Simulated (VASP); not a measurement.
# MgB2 (P6/mmm) in VASP: a series of runs, part 2 of 2

VASP 6.6.1.

## Step 3: Single point, PBEsol

This run uses another cell than the first one, of 9.48 Å³/atom.

Contents of INCAR:

```
PREC = Accurate
ENCUT = 520
EDIFF = 1E-6
ISMEAR = 0
SIGMA = 0.1
LREAL = F
LASPH = T
NELM = 100
ALGO = Normal
ISIF = 2
LWAVE = F
LCHARG = T
GGA = PS
LELF = T
LVHAR = T
NBANDS = 11
```

Contents of KPOINTS:

```
Automatic mesh
0
Gamma
  24 24 18
```

Contents of POSCAR:

```
MgB2
1.0
    3.0642867871      0.0000000000      0.0000000000
   -1.5321433936      2.6537502022      0.0000000000
    0.0000000000      0.0000000000      3.4967496280
Mg B
1 2
Direct
    0.0000000000      0.0000000000      0.0000000000
    0.3333333333      0.6666666667      0.5000000000
    0.6666666667      0.3333333333      0.5000000000
```

Potentials or basis: VASP PAW PBE potentials, release 64 (Mg, B).

The run is started by

```bash
$ cat potpaw_PBE.64/Mg/POTCAR potpaw_PBE.64/B/POTCAR > POTCAR
$ mpirun -np 1 vasp_std > vasp.out
```

OUTCAR:

```text
PREC = Accurate
   ENCUT = 520
   EDIFF = 1E-6
   ISMEAR = 0
   LREAL = F
   LASPH = T
   NELM = 100
   ISIF = 2
   GGA = PS

 ion  position               nearest neighbor table
   1  0.000  0.000  0.000-   2 2.49   3 2.49   2 2.49   3 2.49   3 2.49   3 2.49   2 2.49   2 2.49
                             3 2.49   3 2.49   2 2.49   2 2.49
   2  0.333  0.667  0.500-   3 1.77   3 1.77   3 1.77   1 2.49   1 2.49   1 2.49   1 2.49   1 2.49
                             1 2.49
   3  0.667  0.333  0.500-   2 1.77   2 1.77   2 1.77   1 2.49   1 2.49   1 2.49   1 2.49   1 2.49
                             1 2.49

  LATTYP: Found a hexagonal cell.
 ALAT       =     3.0642867871
 C/A-ratio  =     1.1411300152

  Lattice vectors:

 A1 = (   3.0642867871,   0.0000000000,   0.0000000000)
 A2 = (  -1.5321433936,   2.6537502022,   0.0000000000)
 A3 = (   0.0000000000,   0.0000000000,   3.4967496280)

Analysis of symmetry for initial positions (statically):
=====================================================================
 Subroutine PRICEL returns:
 Original cell was already a primitive cell.

 Routine SETGRP: Setting up the symmetry group for a
 hexagonal supercell.

 Subroutine GETGRP returns: Found 24 space group operations
 (whereof 24 operations were pure point group operations)
 out of a pool of 24 trial point group operations.

The static configuration has the point symmetry D_6h.

Analysis of symmetry for dynamics (positions and initial velocities):
=====================================================================
 Subroutine PRICEL returns:
 Original cell was already a primitive cell.

 Routine SETGRP: Setting up the symmetry group for a
 hexagonal supercell.

 Subroutine GETGRP returns: Found 24 space group operations
 (whereof 24 operations were pure point group operations)
 out of a pool of 24 trial point group operations.

The dynamic configuration has the point symmetry D_6h.

 Subroutine INISYM returns: Found 24 space group operations
 (whereof 24 operations are pure point group operations),
[... 127 lines left out ...]
   LEPSILON=     F    determine dielectric tensor
   LRPA    =     F    only Hartree local field effects (RPA)
 non-spin polarized calculation
 Gauss-broadening in eV      SIGMA  =   0.10
  energy-cutoff  :      520.00
  volume of cell :       28.44
 maximum number of plane-waves:       781
 NGX is ok and might be reduce to    24
   NGX = 11   NGY = 11   NGZ = 13

 number of electron       8.0000000 magnetization

 Free energy of the ion-electron system (eV)
  ---------------------------------------------------
  ext. energy  EPLUGINS =         0.00000000
  ---------------------------------------------------
  free energy    TOTEN  =       -16.22491708 eV

  energy without entropy =      -16.22141796  energy(sigma->0) =      -16.22316752

 E-fermi :   5.3305     XC(G=0): -11.0763

 val. band max:        5.3265056147   @ k =   0.0417   0.0417   0.1111
 cond. band min:       5.3307739483   @ k =   0.2500   0.2500   0.4444
 fundamental gap:      0.0042683336
 Fermi energy:         5.3305166383

 k-point     1 :       0.0000    0.0000    0.0000
  band No.  band energies     occupation
      1      -7.1776      2.00000
      2       2.3789      2.00000
      3       5.7388      0.00000
      4       5.7388      0.00000
      5       7.0385      0.00000
      6      11.7127      0.00000
      7      11.7127      0.00000
      8      13.6804      0.00000
      9      15.4742      0.00000
     10      18.1210      0.00000
     11      21.6293      0.00000
[... 309 lines left out ...]
 k-point    24 :       0.4583    0.0417    0.0000
  band No.  band energies     occupation
      1      -3.3425      2.00000
      2      -2.3952      2.00000
      3       3.0156      2.00000
      4       5.5519      0.00174
      5       8.5163      0.00000
      6       9.3815      0.00000
      7      10.7515      0.00000
      8      12.7083      0.00000
      9      17.6153      0.00000
     10      19.0281      0.00000
     11      20.1274      0.00000

 [... further k-points ...]

------------------------ aborting loop because EDIFF is reached ----------------------------------------

  FORCE on cell =-STRESS in cart. coord.  units (eV):
  Direction    XX          YY          ZZ          XY          YZ          ZX
  --------------------------------------------------------------------------------------
  -------------------------------------------------------------------------------------
  Total        0.0110151      0.0110151     -0.0304291     -0.0000000     -0.0000000      0.0000000
  in kB        0.6206461      0.6206461     -1.7145318     -0.0000000     -0.0000000      0.0000000
  external PRESSURE =      -0.1577465 kB  Pullay stress =       0.0000000 kB

 VOLUME and BASIS-vectors are now :
 -----------------------------------------------------------------------------
  energy-cutoff  :      520.00
  volume of cell :       28.44
      direct lattice vectors                 reciprocal lattice vectors
     3.064286787  0.000000000  0.000000000     0.326340212  0.188412609  0.000000000
    -1.532143394  2.653750202  0.000000000     0.000000000  0.376825219  0.000000000
     0.000000000  0.000000000  3.496749628     0.000000000  0.000000000  0.285979869

 POSITION                                       TOTAL-FORCE (eV/Angst)
 -----------------------------------------------------------------------------------
      0.00000      0.00000      0.00000        -0.000000      0.000000      0.000000
     -0.00000      1.76917      1.74837        -0.000000     -0.000000     -0.000000
      1.53214      0.88458      1.74837         0.000000      0.000000      0.000000
 -----------------------------------------------------------------------------------
    total drift:                                0.000000     -0.000000      0.000000

  FREE ENERGIE OF THE ION-ELECTRON SYSTEM (eV)
  ---------------------------------------------------
  free  energy   TOTEN  =       -16.2249170793 eV

  energy  without entropy=      -16.2214179615  energy(sigma->0) =      -16.22316752
```

stdout:

```text
POSCAR found type information on POSCAR MgB
 POSCAR found :  2 types and       3 ions
 scaLAPACK will be used
 -----------------------------------------------------------------------------
|                                                                             |
|                                                                             |
|     You enforced a specific xc type in the INCAR file but a different       |
|     I HOPE YOU KNOW WHAT YOU ARE DOING!                                     |
|                                                                             |
 -----------------------------------------------------------------------------

 LDA part: xc-table for (Slater+PW92), standard interpolation
 POSCAR, INCAR and KPOINTS ok, starting setup
 FFT: planning ... GRIDC
 FFT: planning ... GRID_SOFT
 FFT: planning ... GRID
 WAVECAR not read
 entering main loop
```

Wall time 80 s (1 thread of AMD EPYC 9R45 (Zen 5), shared host); peak memory 0.28 GiB.

Results:

| Item | Value |
| --- | --- |
| Free energy | -16.2249 eV |
| Pressure | 0.0 GPa |
| Band gap on the k mesh | zero (bands 4 and 5 overlap by 3.88 eV) |

Stress tensor (GPa, compression positive):
```
 0.06  0.00  0.00
 0.00  0.06  0.00
 0.00  0.00 -0.17
```

Levels at points of the mesh, in eV from the Fermi level:
| k point | band 1 | band 2 | band 3 | band 4 | band 5 | band 6 | band 7 | band 8 | band 9 |
| --- | --- | --- | --- | --- | --- | --- | --- | --- | --- |
| (0.00, 0.00, 0.00) | -12.51 | -2.95 | 0.41 | 0.41 | 1.71 | 6.38 | 6.38 | 8.35 | 10.14 |
| (0.50, 0.00, 0.00) | -8.55 | -7.90 | -2.17 | 0.23 | 3.15 | 3.90 | 5.43 | 7.31 | 12.75 |
| (0.00, 0.00, 0.50) | -11.19 | -7.52 | 0.80 | 0.80 | 6.70 | 6.70 | 8.08 | 10.16 | 10.23 |
| (0.50, 0.00, 0.50) | -7.54 | -6.97 | -3.61 | -1.88 | -1.31 | 5.84 | 8.93 | 9.01 | 13.27 |

Caveat: the PAW data sets were made with another functional, which shifts forces and pressure a little.

## Step 4: Single point, PBEsol

This run uses another cell than the first one, of 8.92 Å³/atom.

Contents of INCAR:

```
PREC = Accurate
ENCUT = 520
EDIFF = 1E-6
ISMEAR = 0
SIGMA = 0.1
LREAL = False
LASPH = True
NELM = 100
ALGO = Normal
ISIF = 2
LWAVE = False
LCHARG = False
GGA = PS
NBANDS = 11
```

Contents of KPOINTS:

```
Automatic mesh
0
Gamma
  24 24 20
```

Contents of POSCAR:

```
MgB2
1.0
    3.0160169262      0.0000000000      0.0000000000
   -1.5080084631      2.6119472763      0.0000000000
    0.0000000000      0.0000000000      3.3953134424
Mg B
1 2
Direct
    0.0000000000      0.0000000000      0.0000000000
    0.3333333333      0.6666666667      0.5000000000
    0.6666666667      0.3333333333      0.5000000000
```

Potentials or basis: VASP PAW PBE potentials, release 64 (Mg, B).

The run is started by

```bash
$ cat potpaw_PBE.64/Mg/POTCAR potpaw_PBE.64/B/POTCAR > POTCAR
$ mpirun -np 1 vasp_std > vasp.out
```

OUTCAR:

```text
PREC = Accurate
   ENCUT = 520
   EDIFF = 1E-6
   ISMEAR = 0
   LREAL = False
   LASPH = True
   NELM = 100
   ISIF = 2
   GGA = PS

 ion  position               nearest neighbor table
   1  0.000  0.000  0.000-   2 2.43   3 2.43   2 2.43   3 2.43   2 2.43   2 2.43   3 2.43   3 2.43
                             3 2.43   3 2.43   2 2.43   2 2.43
   2  0.333  0.667  0.500-   3 1.74   3 1.74   3 1.74   1 2.43   1 2.43   1 2.43   1 2.43   1 2.43
                             1 2.43
   3  0.667  0.333  0.500-   2 1.74   2 1.74   2 1.74   1 2.43   1 2.43   1 2.43   1 2.43   1 2.43
                             1 2.43

  LATTYP: Found a hexagonal cell.
[... 535 lines left out ...]
  --------------------------------------------------------------------------------------
  -------------------------------------------------------------------------------------
  Total        1.6978967      1.6978967      1.6603165     -0.0000000      0.0000000      0.0000000
  in kB      101.7053460    101.7053460     99.4542671     -0.0000000      0.0000000      0.0000000
  external PRESSURE =     100.9549864 kB  Pullay stress =       0.0000000 kB

 VOLUME and BASIS-vectors are now :
 -----------------------------------------------------------------------------
  energy-cutoff  :      520.00
  volume of cell :       26.75
      direct lattice vectors                 reciprocal lattice vectors
     3.016016926  0.000000000  0.000000000     0.331563126  0.191428060  0.000000000
    -1.508008463  2.611947276  0.000000000     0.000000000  0.382856120  0.000000000
     0.000000000  0.000000000  3.395313442     0.000000000  0.000000000  0.294523618

 POSITION                                       TOTAL-FORCE (eV/Angst)
 -----------------------------------------------------------------------------------
      0.00000      0.00000      0.00000         0.000000      0.000000      0.000000
     -0.00000      1.74130      1.69766        -0.000000      0.000000      0.000000
      1.50801      0.87065      1.69766         0.000000     -0.000000      0.000000
 -----------------------------------------------------------------------------------
    total drift:                                0.000000     -0.000000      0.000000

  FREE ENERGIE OF THE ION-ELECTRON SYSTEM (eV)
  ---------------------------------------------------
  free  energy   TOTEN  =       -16.1738749771 eV

  energy  without entropy=      -16.1705886068  energy(sigma->0) =      -16.17223179
```

stdout:

```text
POSCAR found type information on POSCAR MgB
 POSCAR found :  2 types and       3 ions
 scaLAPACK will be used
 -----------------------------------------------------------------------------
|                                                                             |
|                                                                             |
|     You enforced a specific xc type in the INCAR file but a different       |
|     I HOPE YOU KNOW WHAT YOU ARE DOING!                                     |
|                                                                             |
 -----------------------------------------------------------------------------

 LDA part: xc-table for (Slater+PW92), standard interpolation
 POSCAR, INCAR and KPOINTS ok, starting setup
 FFT: planning ... GRIDC
 FFT: planning ... GRID_SOFT
 FFT: planning ... GRID
 WAVECAR not read
 entering main loop
```

It took 87 s on 1 thread of AMD EPYC 9R45 (Zen 5), shared host; peak memory 0.29 GiB.

What came out:

| Property | Result |
| --- | --- |
| Free energy | -16.1739 eV |
| Pressure | 10.1 GPa |
| Band gap on the k mesh | zero (bands 4 and 5 overlap by 4.14 eV) |

Levels at points of the mesh, in eV from the Fermi level:
```csv
k point,band 2,band 3,band 4,band 5,band 6,band 7
"(0.00, 0.00, 0.00)",-2.91,0.39,0.39,2.10,6.53,6.53
"(0.50, 0.00, 0.00)",-8.17,-2.28,0.32,3.39,3.96,5.94
"(0.00, 0.00, 0.50)",-7.76,0.84,0.84,6.84,6.84,8.31
"(0.50, 0.00, 0.50)",-7.15,-3.77,-1.97,-1.35,6.18,9.36
```

Caveat: the cell stands under pressure; the PAW data sets were made with another functional, which shifts forces and pressure a little.

## Step 5: The runs side by side

| cell | k mesh | gap on the mesh (eV) | pressure (GPa) |
| --- | --- | --- | --- |
| a = 3.039, b = 3.039, c = 3.443 Å, angles 90.0, 90.0, 120.0°, 3 atoms | 24 × 24 × 18 | none | 5.0 |
| a = 3.064, b = 3.064, c = 3.497 Å, angles 90.0, 90.0, 120.0°, 3 atoms | 24 × 24 × 18 | none | 0.0 |
| a = 3.016, b = 3.016, c = 3.395 Å, angles 90.0, 90.0, 120.0°, 3 atoms | 24 × 24 × 20 | none | 10.1 |

Alike in all rows: task single point; level PBEsol; potentials or basis VASP PAW PBE potentials, release 64 (Mg, B); no spin polarisation; cutoff (eV) 520; smearing gaussian 0.1 eV.

Caveats: the PAW data sets were made with another functional, which shifts forces and pressure a little; the cell stands under pressure (at least some runs).

Total energies depend on the potentials used, so only differences within one code and one set of settings carry meaning.
